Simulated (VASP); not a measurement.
# InSb (Pmm2) in VASP: single point with PBE

Aim: the single point of InSb with PBE.

Everything below comes from runs of VASP 6.6.1. Logs are shortened: lines on timing, memory, paths and dates and some standing lists are left out, and cuts for length are marked.

## Step 1: The cell of the first run

The typed cell holds 2 atoms: a = 2.936 Å, b = 5.922 Å, c = 3.245 Å, α = 90.00°, β = 90.00°, γ = 90.00°.

## Step 2: Single point, PBE (strain -0.050 along x and y, +0.050 along z)

File INCAR:

```
PREC     = Accurate       # precision mode
ENCUT    = 520            # plane-wave cutoff, eV
EDIFF    = 1E-6           # SCF threshold, eV
ISMEAR   = 0              # smearing method
SIGMA    = 0.15           # smearing width, eV
LREAL    = False          # projectors in reciprocal space
LASPH    = True           # aspherical terms in the spheres
NELM     = 60             # most SCF steps
ALGO     = Normal         # electronic algorithm
ISIF     = 2              # what is computed and relaxed
LWAVE    = False          # write WAVECAR
LCHARG   = False          # write CHGCAR
GGA      = PE             # functional
NBANDS   = 16             # bands
```

File KPOINTS:

```
regular mesh
0
Gamma
  20 10 20
```

File POSCAR:

```
InSb
1.0
    2.9364731795      0.0000000000      0.0000000000
    0.0000000000      5.9221348778      0.0000000000
    0.0000000000      0.0000000000      3.2452863072
In Sb
1 1
Direct
    0.0000000000      0.0000000000      0.1245711321
    0.0000000000      0.5000000000      0.1254288679
```

Potentials or basis: VASP PAW PBE potentials, release 64 (In_d, Sb).

The run is started by

```
> cat potpaw_PBE.64/In_d/POTCAR potpaw_PBE.64/Sb/POTCAR > POTCAR
> mpirun -np 1 vasp_std > vasp.out
```

OUTCAR:

```text
PREC = Accurate
   ENCUT = 520
   EDIFF = 1E-6
   ISMEAR = 0
   LREAL = False
   LASPH = True
   NELM = 60
   ISIF = 2
   GGA = PE

 ion  position               nearest neighbor table
   1  0.000  0.000  0.125-   2 2.96   2 2.96
   2  0.000  0.500  0.125-   1 2.96   1 2.96

  LATTYP: Found a simple orthorhombic cell.
 ALAT       =     2.9364731795
 B/A-ratio  =     1.1051646342
 C/A-ratio  =     2.0167508830

  Lattice vectors:

 A1 = (  -2.9364731795,   0.0000000000,   0.0000000000)
 A2 = (   0.0000000000,   0.0000000000,   3.2452863072)
 A3 = (   0.0000000000,   5.9221348778,   0.0000000000)

Analysis of symmetry for initial positions (statically):
=====================================================================
 Subroutine PRICEL returns:
 Original cell was already a primitive cell.

 Routine SETGRP: Setting up the symmetry group for a
 simple orthorhombic supercell.

 Subroutine GETGRP returns: Found  4 space group operations
 (whereof  4 operations were pure point group operations)
 out of a pool of  8 trial point group operations.

The static configuration has the point symmetry C_2v.

Analysis of symmetry for dynamics (positions and initial velocities):
=====================================================================
 Subroutine PRICEL returns:
 Original cell was already a primitive cell.

 Routine SETGRP: Setting up the symmetry group for a
 simple orthorhombic supercell.

 Subroutine GETGRP returns: Found  4 space group operations
 (whereof  4 operations were pure point group operations)
 out of a pool of  8 trial point group operations.

The dynamic configuration has the point symmetry C_2v.

 Subroutine INISYM returns: Found  4 space group operations
 (whereof  4 operations are pure point group operations),
 and found     1 'primitive' translations

----------------------------------------------------------------------------------------

                                     Primitive cell

  volume of cell :      56.4361

  direct lattice vectors                    reciprocal lattice vectors
     2.936473180  0.000000000  0.000000000     0.340544571  0.000000000  0.000000000
     0.000000000  5.922134878  0.000000000     0.000000000  0.168858025  0.000000000
     0.000000000  0.000000000  3.245286307     0.000000000  0.000000000  0.308139223

  length of vectors
     2.936473180  5.922134878  3.245286307     0.340544571  0.168858025  0.308139223

  position of ions in fractional coordinates (direct lattice)
     0.000000000  0.000000000  0.124571132
     0.000000000  0.500000000  0.125428868

  ion indices of the primitive-cell ions
   primitive index   ion index
                 1           1
                 2           2

----------------------------------------------------------------------------------------

 KPOINTS: regular mesh

Automatic generation of k-mesh.
 Grid dimensions read from file:
 generate k-points for:   20   10   20

 Generating k-lattice:

  Cartesian coordinates                     Fractional coordinates (reciprocal lattice)
     0.017027229  0.000000000  0.000000000     0.050000000  0.000000000  0.000000000
     0.000000000  0.016885803  0.000000000     0.000000000  0.100000000  0.000000000
     0.000000000  0.000000000  0.015406961     0.000000000  0.000000000  0.050000000

  Length of vectors
     0.017027229  0.016885803  0.015406961

  Shift w.r.t. Gamma in fractional coordinates (k-lattice)
     0.000000000  0.000000000  0.000000000

 Subroutine IBZKPT returns following result:
 ===========================================

 Found    726 irreducible k-points:

 Following reciprocal coordinates:
            Coordinates               Weight
  0.000000  0.000000  0.000000      1.000000
  0.050000  0.000000  0.000000      2.000000
  0.100000  0.000000  0.000000      2.000000
  0.150000  0.000000  0.000000      2.000000
  0.200000  0.000000  0.000000      2.000000
  0.250000  0.000000  0.000000      2.000000
[... 16 lines left out ...]
  0.000000  0.200000  0.000000      2.000000
  0.050000  0.200000  0.000000      4.000000
 [... further k-points ...]
   k-points           NKPTS =    726   k-points in BZ     NKDIM =    726   number of bands    NBANDS=     16
   number of dos      NEDOS =    301   number of ions     NIONS =      2
   total plane-waves  NPLWV =  27648
   dimension x,y,z NGX =    24 NGY =   48 NGZ =   24
   dimension x,y,z NGXF=    48 NGYF=   96 NGZF=   48
   ions per type =               1   1
   NGX,Y,Z   is equivalent  to a cutoff of  13.59, 13.47, 12.29 a.u.
   NGXF,Y,Z  is equivalent  to a cutoff of  27.17, 26.95, 24.59 a.u.
 SYSTEM =  unknown system
   PREC   = accura    normal or accurate (medium, high low for compatibility)
   ISTART =      0    job   : 0-new  1-cont  2-samecut
   ICHARG =      2    charge: 1-file 2-atom 10-const
   ISPIN  =      1    spin polarized calculation?
   LNONCOLLINEAR =      F non collinear calculations
   LSORBIT =      F    spin-orbit coupling
   LASPH  =      T    aspherical Exc in radial PAW
   ENCUT  =  520.0 eV  38.22 Ry    6.18 a.u.   5.46 11.01  6.03*2*pi/ulx,y,z
   NELM   =     60;   NELMIN=  2; NELMDL= -5     # of ELM steps
   EDIFF  = 0.1E-05   stopping-criterion for ELM
   LREAL  =      F    real-space projection
[... 7 lines left out ...]
   TEBEG  =    0.0;   TEEND  =   0.0 temperature during run
   PSTRESS=    0.0 pullay stress
   NELECT =      18.0000    total number of electrons
   NUPDOWN=      -1.0000    fix difference up-down
   EMIN   =  10.00;   EMAX   =-10.00  energy-range for DOS
   EFERMI =   0.00;   METHOD = LEGACY
   ISMEAR =     0;   SIGMA  =   0.15  broadening in eV -4-tet -1-fermi 0-gaus
   EFERMI_NEDOS =   21; number of points for ismear=-14 and -15
   IALGO  =     38    algorithm
   IMIX   =      4    mixing-type and parameters
     AMIX     =   0.40;   BMIX     =  1.00
     AMIX_MAG =   1.60;   BMIX_MAG =  1.00
  volume/ion in A,a.u.               =      28.22       190.42
  Fermi-wavevector in a.u.,A,eV,Ry     =   1.118527  2.113710 17.022291  1.251103
  Thomas-Fermi vector in A             =   2.255159
   LORBIT       =      0    0 simple, 1 ext, 2 COOP (PROOUT), +10 PAW based schemes
   GGA     = PE    functional components
   LHFCALC =     F    Hartree Fock is set to
   AEXX    =    0.0000 exact exchange contribution
   IVDW    =     0    specifies the selected vdW correction
   LEPSILON=     F    determine dielectric tensor
   LRPA    =     F    only Hartree local field effects (RPA)
 non-spin polarized calculation
 Gauss-broadening in eV      SIGMA  =   0.15
  energy-cutoff  :      520.00
  volume of cell :       56.44
 maximum number of plane-waves:      1546
 NGX is ok and might be reduce to    24
   NGX = 11   NGY = 23   NGZ = 13

 number of electron      17.9999994 magnetization

 Free energy of the ion-electron system (eV)
  ---------------------------------------------------
  ext. energy  EPLUGINS =         0.00000000
  ---------------------------------------------------
  free energy    TOTEN  =        -6.45260954 eV

  energy without entropy =       -6.44133450  energy(sigma->0) =       -6.44697202

 E-fermi :   7.1103     XC(G=0):  -9.8308

 val. band max:        7.1102227116   @ k =   0.3000   0.3000   0.3000
 cond. band min:       7.1113184683   @ k =   0.5000   0.1000   0.3000
 fundamental gap:      0.0010957568
 Fermi energy:         7.1103293363

 k-point     1 :       0.0000    0.0000    0.0000
  band No.  band energies     occupation
      1      -7.9154      2.00000
      2      -7.6578      2.00000
      3      -7.3377      2.00000
      4      -7.2290      2.00000
      5      -7.1842      2.00000
      6      -4.6187      2.00000
[... 8 lines left out ...]
     15      17.7461      0.00000
     16      17.7781      0.00000

 k-point     2 :       0.0500    0.0000    0.0000
  band No.  band energies     occupation
      1      -7.8980      2.00000
      2      -7.6551      2.00000
      3      -7.3369      2.00000
      4      -7.2378      2.00000
      5      -7.1913      2.00000
      6      -4.5754      2.00000
[... 8 lines left out ...]
     15      17.0807      0.00000
     16      17.7757      0.00000

 k-point     3 :       0.1000    0.0000    0.0000
  band No.  band energies     occupation
      1      -7.8476      2.00000
      2      -7.6469      2.00000
      3      -7.3345      2.00000
      4      -7.2634      2.00000
      5      -7.2121      2.00000
      6      -4.4452      2.00000
[... 8 lines left out ...]
     15      17.0722      0.00000
     16      17.5553      0.00000

 k-point     4 :       0.1500    0.0000    0.0000
  band No.  band energies     occupation
      1      -7.7719      2.00000
      2      -7.6316      2.00000
      3      -7.3307      2.00000
      4      -7.3029      2.00000
      5      -7.2444      2.00000
      6      -4.2282      2.00000
[... 8 lines left out ...]
     15      16.3575      0.00000
     16      17.3260      0.00000

 k-point     5 :       0.2000    0.0000    0.0000
  band No.  band energies     occupation
      1      -7.6904      2.00000
      2      -7.5984      2.00000
      3      -7.3518      2.00000
      4      -7.3259      2.00000
      5      -7.2846      2.00000
      6      -3.9251      2.00000
[... 8 lines left out ...]
     15      15.3704      0.00000
     16      17.5619      0.00000

 k-point     6 :       0.2500    0.0000    0.0000
  band No.  band energies     occupation
      1      -7.6433      2.00000
      2      -7.5188      2.00000
      3      -7.4052      2.00000
      4      -7.3288      2.00000
      5      -7.3206      2.00000
      6      -3.5382      2.00000
[... 8 lines left out ...]
     15      15.8319      0.00000
     16      17.8255      0.00000
[... 267 lines left out ...]
 k-point    21 :       0.4500    0.1000    0.0000
  band No.  band energies     occupation
      1      -7.5910      2.00000
      2      -7.5645      2.00000
      3      -7.4622      2.00000
      4      -7.3043      2.00000
      5      -7.1814      2.00000
      6      -1.4854      2.00000
[... 8 lines left out ...]
     15      17.7584      0.00000
     16      18.1963      0.00000

 k-point    22 :       0.5000    0.1000    0.0000
  band No.  band energies     occupation
      1      -7.5889      2.00000
      2      -7.5724      2.00000
      3      -7.4690      2.00000
      4      -7.3034      2.00000
      5      -7.1636      2.00000
      6      -1.2653      2.00000
[... 8 lines left out ...]
     15      17.5328      0.00000
     16      17.9494      0.00000

 k-point    23 :       0.0000    0.2000    0.0000
  band No.  band energies     occupation
      1      -7.9145      2.00000
      2      -7.6459      2.00000
      3      -7.3383      2.00000
      4      -7.2294      2.00000
      5      -7.1841      2.00000
      6      -4.5666      2.00000
[... 8 lines left out ...]
     15      17.0635      0.00000
     16      17.2926      0.00000

 k-point    24 :       0.0500    0.2000    0.0000
  band No.  band energies     occupation
      1      -7.8971      2.00000
      2      -7.6434      2.00000
      3      -7.3375      2.00000
      4      -7.2384      2.00000
      5      -7.1913      2.00000
      6      -4.5230      2.00000
[... 8 lines left out ...]
     15      17.0727      0.00000
     16      17.2269      0.00000

 [... further k-points ...]

------------------------ aborting loop because EDIFF is reached ----------------------------------------

  FORCE on cell =-STRESS in cart. coord.  units (eV):
  Direction    XX          YY          ZZ          XY          YZ          ZX
  --------------------------------------------------------------------------------------
  -------------------------------------------------------------------------------------
  Total        2.5378619      2.1142244     -0.9981289      0.0000000      0.0000000      0.0000000
  in kB       72.0478815     60.0211501    -28.3360871      0.0000000      0.0000000      0.0000000
  external PRESSURE =      34.5776482 kB  Pullay stress =       0.0000000 kB

 VOLUME and BASIS-vectors are now :
 -----------------------------------------------------------------------------
  energy-cutoff  :      520.00
  volume of cell :       56.44
      direct lattice vectors                 reciprocal lattice vectors
     2.936473180  0.000000000  0.000000000     0.340544571  0.000000000  0.000000000
     0.000000000  5.922134878  0.000000000     0.000000000  0.168858025  0.000000000
     0.000000000  0.000000000  3.245286307     0.000000000  0.000000000  0.308139223

 POSITION                                       TOTAL-FORCE (eV/Angst)
 -----------------------------------------------------------------------------------
      0.00000      0.00000      0.40427         0.000000      0.000000     -0.000732
      0.00000      2.96107      0.40705         0.000000      0.000000      0.000732
 -----------------------------------------------------------------------------------
    total drift:                                0.000000     -0.000000     -0.000077

  FREE ENERGIE OF THE ION-ELECTRON SYSTEM (eV)
  ---------------------------------------------------
  free  energy   TOTEN  =        -6.4526095403 eV

  energy  without entropy=       -6.4413344984  energy(sigma->0) =       -6.44697202
```

Wall time 2.3 min (1 thread of Intel Xeon 6975P-C (Granite Rapids), shared host); peak memory 0.73 GiB.

What came out:

```
Free energy            : -6.4526 eV
Pressure               : 3.5 GPa
Band gap on the k mesh : zero (band 9 reaches 10.07 eV, above the bottom of band 10 at 5.58 eV)
```

Levels at points of the mesh, in eV from the Fermi level:
| k point | band 7 | band 8 | band 9 | band 10 | band 11 | band 12 |
| --- | --- | --- | --- | --- | --- | --- |
| (0.00, 0.00, 0.00) | -6.59 | -4.80 | 2.61 | 5.52 | 6.33 | 6.79 |
| (0.50, 0.00, 0.00) | -5.24 | -2.35 | -2.06 | -1.38 | 3.22 | 5.26 |
| (0.00, 0.50, 0.00) | -8.31 | -0.33 | 0.66 | 2.88 | 5.78 | 6.36 |
| (0.50, 0.50, 0.00) | -4.89 | -4.44 | -2.40 | 2.88 | 4.07 | 5.51 |
| (0.00, 0.00, 0.50) | -5.03 | -3.81 | -3.03 | -1.36 | 2.86 | 7.16 |
| (0.50, 0.00, 0.50) | -3.63 | -2.31 | -0.40 | 0.61 | 0.88 | 1.74 |
| (0.00, 0.50, 0.50) | -5.73 | -4.61 | -2.52 | 1.74 | 2.91 | 6.21 |
| (0.50, 0.50, 0.50) | -3.35 | -1.99 | -1.93 | -0.27 | 0.71 | 3.09 |

Caveat: the cell differs from its parent crystal (strain -0.050 along x and y, +0.050 along z); spin-orbit coupling is left out, which moves the levels of the heavy elements.
